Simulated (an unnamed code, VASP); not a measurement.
One calculation of Ir, two programs

```
CELL_PARAMETERS angstrom
2.97149 0.00000 0.00000
-1.48574 2.57338 0.00000
0.00000 0.00000 4.64078
ATOMIC_POSITIONS crystal
Ir 0.66667 0.33333 0.75000
Ir 0.33333 0.66667 0.25000
```

Change from the starting cell: strain +0.080 along x and y, +0.040 along z, atoms carried along.

Alike in both runs: task single point; functional PBEsol; k mesh 18 × 18 × 12; occupations gaussian, width 0.15 eV; no spin polarisation.

```csv
,VASP,unnamed code
version,VASP 6.6.1,unnamed code
potentials or method,"VASP PAW PBE potentials, release 64 (Ir)","scalar-relativistic, plane waves, PAW"
plane-wave cutoff (eV),520,420
valence electrons in the cell,18,34
```

VASP gave:

```
gap on the k mesh at the Fermi level (eV)                     : none
pressure (GPa)                                                : -47.8
traceless stress, the component that is largest in VASP (GPa) : 1.95
```

Task: Which values does the unnamed code return?

Result: gap on the k mesh at the Fermi level (eV): none; pressure (GPa): -48.1; traceless stress, the component that is largest in VASP (GPa): 1.94.

VASP's potentials were made for PBE, not for PBEsol. A gap of «none» marks a metal or a gap that the smearing closes. Both programs put the cell under strong tension, so it lies far from rest at this level. The functional is the same, so the differences come from potentials, cutoffs and numerics. VASP's potentials hold 18 valence electrons a cell and the unnamed code's 34, so a difference there can come from the potentials and not from the codes.

Neither program's run includes spin-orbit coupling. Noted on VASP's run: the cell as given lies far from equilibrium.

Time and hardware:

|  | VASP | unnamed code |
| --- | --- | --- |
| wall time | not given | 7.9 s |
| run on | 1 core | 1 thread |
| processor | AMD EPYC 7R13 (Zen 3) | Arm Neoverse V1 |
| launch command | `mpirun -np 1 vasp_std > vasp.out` | `dft run input.yaml --threads 1 --pin off --max-ram 2560MiB --backend cpu --events-out ev --progress --plain --runs-dir out` |

Each time is that of a single run on a shared host, so it is rough. A run may also have computed things that aren't shown. The unnamed code was a development build. These times show the scale of the cost.
